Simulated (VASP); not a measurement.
# GdN (P6_3/mmc) in VASP: single point with PBE

Aim: the single point of GdN with PBE.

Program: VASP 6.6.1. These are calculated values, not measurements. Logs are shortened: lines on timing, memory, paths and dates and some standing lists are left out, and cuts for length are marked.

### 1 The cell of the first run

Symmetry: P6_3/mmc, No. 194, hexagonal system. Conventional cell: a = 3.463 Å, b = 3.463 Å, c = 6.078 Å, α = 90.00°, β = 90.00°, γ = 120.00°. Within 3.3 Å of Gd (site symmetry -3m) lie 6 N at 2.51 Å and 2 Gd at 3.04 Å. Within 3.3 Å of N (site symmetry -6m2) lie 6 Gd at 2.51 Å.

### 2 Single point, PBE, collinear spin, ferromagnetic start

Input file INCAR:

```
  ALGO = Normal
  EDIFF = 1E-6
  ENCUT = 520
  GGA = PE
  ISIF = 2
  ISMEAR = 0
  ISPIN = 2
  LASPH = True
  LCHARG = False
  LMAXMIX = 6
  LORBIT = 11
  LREAL = False
  LWAVE = False
  MAGMOM = 7 7 0 0
  NBANDS = 35
  NELM = 150
  PREC = Accurate
  SIGMA = 0.05
```

Input file KPOINTS:

```
k-points
0
Gamma
  10 10 8
```

Input file POSCAR:

```
GdN
1.0
    3.4630006000      0.0000000000      0.0000000000
   -1.7315003000      2.9990464929      0.0000000000
    0.0000000000      0.0000000000      6.0778120879
Gd N
2 2
Direct
    0.0000000000      0.0000000000      0.0000000000
    0.0000000000      0.0000000000      0.5000000000
    0.3333333333      0.6666666667      0.2500000000
    0.6666666667      0.3333333333      0.7500000000
```

Potentials or basis: VASP PAW PBE potentials, release 64 (Gd, N).

On the command line:

```console
$ cat potpaw_PBE.64/Gd/POTCAR potpaw_PBE.64/N/POTCAR > POTCAR
$ mpirun -np 1 vasp_std > vasp.out
```

OUTCAR:

```text
EDIFF = 1E-6
   ENCUT = 520
   GGA = PE
   ISIF = 2
   ISMEAR = 0
   ISPIN = 2
   LASPH = True
   LORBIT = 11
   LREAL = False
   NELM = 150
   PREC = Accurate

 ion  position               nearest neighbor table
   1  0.000  0.000  0.000-   3 2.51   4 2.51   3 2.51   4 2.51   4 2.51   3 2.51   2 3.04   2 3.04

   2  0.000  0.000  0.500-   3 2.51   4 2.51   3 2.51   4 2.51   4 2.51   3 2.51   1 3.04   1 3.04

   3  0.333  0.667  0.250-   1 2.51   2 2.51   1 2.51   2 2.51   1 2.51   2 2.51
   4  0.667  0.333  0.750-   1 2.51   2 2.51   1 2.51   2 2.51   1 2.51   2 2.51

  LATTYP: Found a hexagonal cell.
 ALAT       =     3.4630006000
 C/A-ratio  =     1.7550710467

  Lattice vectors:

 A1 = (   3.4630006000,   0.0000000000,   0.0000000000)
 A2 = (  -1.7315003000,   2.9990464929,   0.0000000000)
 A3 = (   0.0000000000,   0.0000000000,   6.0778120879)

Analysis of symmetry for initial positions (statically):
=====================================================================
 Subroutine PRICEL returns:
 Original cell was already a primitive cell.

 Routine SETGRP: Setting up the symmetry group for a
 hexagonal supercell.

 Subroutine GETGRP returns: Found 24 space group operations
 (whereof 12 operations were pure point group operations)
 out of a pool of 24 trial point group operations.

The static configuration has the point symmetry D_3d.
 The point group associated with its full space group is D_6h.

Analysis of symmetry for dynamics (positions and initial velocities):
=====================================================================
 Subroutine PRICEL returns:
 Original cell was already a primitive cell.

 Routine SETGRP: Setting up the symmetry group for a
 hexagonal supercell.

 Subroutine GETGRP returns: Found 24 space group operations
 (whereof 12 operations were pure point group operations)
 out of a pool of 24 trial point group operations.

The dynamic configuration has the point symmetry D_3d.
 The point group associated with its full space group is D_6h.

Analysis of structural, dynamic, and magnetic symmetry:
=====================================================================
 Subroutine PRICEL returns:
 Original cell was already a primitive cell.

 Routine SETGRP: Setting up the symmetry group for a
 hexagonal supercell.

 Subroutine GETGRP returns: Found 24 space group operations
 (whereof 12 operations were pure point group operations)
 out of a pool of 24 trial point group operations.

The overall configuration has the point symmetry D_3d.
 The point group associated with its full space group is D_6h.

 Subroutine INISYM returns: Found 24 space group operations
 (whereof 12 operations are pure point group operations),
 and found     1 'primitive' translations

----------------------------------------------------------------------------------------

                                     Primitive cell

  volume of cell :      63.1223

  direct lattice vectors                    reciprocal lattice vectors
     3.463000600  0.000000000  0.000000000     0.288766915  0.166719656  0.000000000
    -1.731500300  2.999046493  0.000000000     0.000000000  0.333439312  0.000000000
     0.000000000  0.000000000  6.077812088     0.000000000  0.000000000  0.164532892

  length of vectors
     3.463000600  3.463000600  6.077812088     0.333439312  0.333439312  0.164532892

  position of ions in fractional coordinates (direct lattice)
     0.000000000  0.000000000  0.000000000
     0.000000000  0.000000000  0.500000000
     0.333333333  0.666666667  0.250000000
     0.666666667  0.333333333  0.750000000

  ion indices of the primitive-cell ions
   primitive index   ion index
                 1           1
                 2           2
                 3           3
                 4           4

----------------------------------------------------------------------------------------

 KPOINTS: k-points

Automatic generation of k-mesh.
 Grid dimensions read from file:
 generate k-points for:   10   10    8

 Generating k-lattice:

[... 21 lines left out ...]
  0.300000  0.000000  0.000000      6.000000
  0.400000  0.000000  0.000000      6.000000
  0.500000  0.000000  0.000000      3.000000
[... 16 lines left out ...]
  0.300000  0.100000  0.125000     24.000000
  0.400000  0.100000  0.125000     24.000000
 [... further k-points ...]
   k-points           NKPTS =     70   k-points in BZ     NKDIM =     70   number of bands    NBANDS=     35
   number of dos      NEDOS =    301   number of ions     NIONS =      4
   total plane-waves  NPLWV =  37632
   dimension x,y,z NGX =    28 NGY =   28 NGZ =   48
   dimension x,y,z NGXF=    56 NGYF=   56 NGZF=   96
   ions per type =               2   2
   NGX,Y,Z   is equivalent  to a cutoff of  13.44, 13.44, 13.13 a.u.
   NGXF,Y,Z  is equivalent  to a cutoff of  26.88, 26.88, 26.26 a.u.
 SYSTEM =  unknown system
   PREC   = accura    normal or accurate (medium, high low for compatibility)
   ISTART =      0    job   : 0-new  1-cont  2-samecut
   ICHARG =      2    charge: 1-file 2-atom 10-const
   ISPIN  =      2    spin polarized calculation?
   LNONCOLLINEAR =      F non collinear calculations
   LSORBIT =      F    spin-orbit coupling
   LASPH  =      T    aspherical Exc in radial PAW
   ENCUT  =  520.0 eV  38.22 Ry    6.18 a.u.   6.44  6.44 11.30*2*pi/ulx,y,z
   NELM   =    150;   NELMIN=  2; NELMDL= -5     # of ELM steps
   EDIFF  = 0.1E-05   stopping-criterion for ELM
   LREAL  =      F    real-space projection
   EDIFFG = 0.1E-04   stopping-criterion for IOM
   NSW    =      0    number of steps for IOM
   IBRION =     -1    ionic relax: 0-MD 1-quasi-New 2-CG
   NFREE  =      0    steps in history (QN), initial steepest desc. (CG)
   ISIF   =      2    stress and relaxation
   ISYM   =      2    0-nonsym 1-usesym 2-fastsym
   POTIM  = 0.5000    time-step for ionic-motion
   TEBEG  =    0.0;   TEEND  =   0.0 temperature during run
   PSTRESS=    0.0 pullay stress
   NELECT =      46.0000    total number of electrons
   NUPDOWN=      -1.0000    fix difference up-down
   EMIN   =  10.00;   EMAX   =-10.00  energy-range for DOS
   EFERMI =   0.00;   METHOD = LEGACY
   ISMEAR =     0;   SIGMA  =   0.05  broadening in eV -4-tet -1-fermi 0-gaus
   EFERMI_NEDOS =   21; number of points for ismear=-14 and -15
   IALGO  =     38    algorithm
   IMIX   =      4    mixing-type and parameters
     AMIX     =   0.40;   BMIX     =  1.00
     AMIX_MAG =   1.60;   BMIX_MAG =  1.00
  volume/ion in A,a.u.               =      15.78       106.49
  Fermi-wavevector in a.u.,A,eV,Ry     =   1.473216  2.783975 29.529614  2.170365
  Thomas-Fermi vector in A             =   2.588136
   LORBIT       =     11    0 simple, 1 ext, 2 COOP (PROOUT), +10 PAW based schemes
   GGA     = PE    functional components
   LHFCALC =     F    Hartree Fock is set to
   AEXX    =    0.0000 exact exchange contribution
   IVDW    =     0    specifies the selected vdW correction
   LEPSILON=     F    determine dielectric tensor
   LRPA    =     F    only Hartree local field effects (RPA)
 spin polarized calculation
 Gauss-broadening in eV      SIGMA  =   0.05
  energy-cutoff  :      520.00
  volume of cell :       63.12
 maximum number of plane-waves:      1738
 NGX is ok and might be reduce to    28

 number of electron      46.0000002 magnetization       9.8209495

 number of electron      46.0000005 magnetization      13.9999874

 Free energy of the ion-electron system (eV)
  ---------------------------------------------------
  ext. energy  EPLUGINS =         0.00000000
  ---------------------------------------------------
  free energy    TOTEN  =       -45.12383564 eV

  energy without entropy =      -45.12356705  energy(sigma->0) =      -45.12370135

 E-fermi :   3.9333     XC(G=0): -11.4439

 val. band max:        3.8988426111   @ k =   0.1000   0.0000   0.0000
 cond. band min:       3.9393777862   @ k =   0.1000   0.0000   0.0000
 fundamental gap:      0.0405351751
 Fermi energy:         3.9333169427

 spin component 1

 k-point     1 :       0.0000    0.0000    0.0000
  band No.  band energies     occupation
      1     -40.2613      1.00000
      2     -40.0963      1.00000
      3     -18.7803      1.00000
      4     -17.2773      1.00000
      5     -17.2773      1.00000
      6     -17.0837      1.00000
[... 901 lines left out ...]
     34       9.4579      0.00000
     35      10.0787      0.00000

 [... further k-points ...]

 spin component 2

 k-point     1 :       0.0000    0.0000    0.0000
  band No.  band energies     occupation
      1     -37.1712      1.00000
      2     -36.9726      1.00000
      3     -16.8774      1.00000
      4     -15.0560      1.00000
      5     -15.0560      1.00000
      6     -14.8197      1.00000
[... 901 lines left out ...]
     34      10.3328      0.00000
     35      10.9733      0.00000

 [... further k-points ...]

------------------------ aborting loop because EDIFF is reached ----------------------------------------

  FORCE on cell =-STRESS in cart. coord.  units (eV):
  Direction    XX          YY          ZZ          XY          YZ          ZX
  --------------------------------------------------------------------------------------
  -------------------------------------------------------------------------------------
  Total        0.0338085      0.0338085      0.0805359     -0.0000000      0.0000000      0.0000000
  in kB        0.8581307      0.8581307      2.0441701     -0.0000000      0.0000000      0.0000000
  external PRESSURE =       1.2534772 kB  Pullay stress =       0.0000000 kB

 VOLUME and BASIS-vectors are now :
 -----------------------------------------------------------------------------
  energy-cutoff  :      520.00
  volume of cell :       63.12
      direct lattice vectors                 reciprocal lattice vectors
     3.463000600  0.000000000  0.000000000     0.288766915  0.166719656  0.000000000
    -1.731500300  2.999046493  0.000000000     0.000000000  0.333439312  0.000000000
     0.000000000  0.000000000  6.077812088     0.000000000  0.000000000  0.164532892

 POSITION                                       TOTAL-FORCE (eV/Angst)
 -----------------------------------------------------------------------------------
      0.00000      0.00000      0.00000        -0.000000      0.000000      0.000000
      0.00000      0.00000      3.03891        -0.000000      0.000000      0.000000
     -0.00000      1.99936      1.51945        -0.000000     -0.000000      0.000000
      1.73150      0.99968      4.55836         0.000000      0.000000     -0.000000
 -----------------------------------------------------------------------------------
    total drift:                               -0.000000     -0.000000      0.000000

  FREE ENERGIE OF THE ION-ELECTRON SYSTEM (eV)
  ---------------------------------------------------
  free  energy   TOTEN  =       -45.1238356440 eV

  energy  without entropy=      -45.1235670482  energy(sigma->0) =      -45.12370135

 total charge

# of ion       s       p       d       f       tot
--------------------------------------------------
    1        2.040   5.653   0.525   7.025  15.244
    2        2.040   5.653   0.525   7.025  15.244
    3        1.247   2.379   0.000   0.000   3.626
    4        1.247   2.379   0.000   0.000   3.626
--------------------------------------------------
tot          6.575  16.062   1.051  14.051  37.739

 magnetization (x)

# of ion       s       p       d       f       tot
--------------------------------------------------
    1       -0.003  -0.075   0.083   6.786   6.792
    2       -0.003  -0.075   0.083   6.786   6.792
    3       -0.005  -0.048   0.000   0.000  -0.053
    4       -0.005  -0.048   0.000   0.000  -0.053
--------------------------------------------------
tot         -0.015  -0.245   0.167  13.571  13.478
```

It took 72 min on 1 thread of Oxide Virtual Turin-like, shared host; peak memory 0.37 GiB.

What came out:

| Quantity | Value |
| --- | --- |
| Free energy | -45.1238 eV |
| Pressure | 0.1 GPa |
| Band gap on the k mesh | zero (filled and empty bands overlap) |
| Net moment | 14.00 μB per cell |
| Site moments | Gd +6.79; N -0.05 μB |
| Valence electrons inside the program's atomic spheres | Gd 15.24; N 3.63 |

Stress tensor (GPa, compression positive):
```
0.09 0.00 0.00
0.00 0.09 0.00
0.00 0.00 0.20
```

Caveat: spin-orbit coupling is left out, which moves the levels of the heavy elements; semilocal functionals describe open f shells poorly, which spoils levels, moments and volumes.

The gap in the log of VASP goes by the Fermi energy; the results here count the filled bands.